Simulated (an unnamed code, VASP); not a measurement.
## InPN in VASP and in the unnamed code

```xyz
6
Lattice="4.1676 0.0000 0.0000 -2.0838 3.6093 0.0000 0.0000 0.0000 22.7556" Properties=species:S:1:pos:R:3 pbc="T T T"
P     0.0000    0.0000    4.0000
P     0.0000    2.4062    7.6175
In    0.0000    2.4062    4.8507
In    2.0838    1.2031    8.2556
N     0.6946    3.6093   11.6556
N     0.6946    3.6093   12.7556
```

Alike in both runs: task single point; functional PBE; dispersion D3(BJ); k mesh 9 × 9 × 1; occupations gaussian, width 0.05 eV; no spin polarisation.

|  | VASP | unnamed code |
| --- | --- | --- |
| version | VASP 6.6.1 | unnamed code |
| potentials or method | VASP PAW PBE potentials, release 64 (P, In_d, N) | scalar-relativistic, plane waves, PAW |
| plane-wave cutoff (eV) | 520 | 420 |
| valence electrons in the cell | 46 | 46 |

```csv
,VASP,unnamed code,unnamed code less VASP
gap on the k mesh at the Fermi level (eV),none,none,-
rms of the force components (eV/Å),0.787,0.250,-0.5375
```

A gap of «none» marks a metal or a gap that the smearing closes. One of these differences is far larger than is usual between the two programs; its cause wasn't traced. The unnamed code's warnings: xc potential rough in thin density.

Noted on VASP's run: the standard files for N, O and F lose accuracy on very short bonds.

How long it took:

|  | VASP | unnamed code |
| --- | --- | --- |
| wall time | not given | 75 s |
| run on | 1 core | 1 thread |
| processor | virtual AMD Turin | Arm Neoverse V2 |
| launch command | `mpirun -np 1 vasp_std > vasp.out` | `dft run input.yaml --threads 1 --pin off --max-ram 3072MiB --backend cpu --events-out ev --progress --plain --runs-dir out` |

Each run was timed once on a host shared with other jobs, which can slow it. A time includes anything else that the run computed. The unnamed code was a development build.
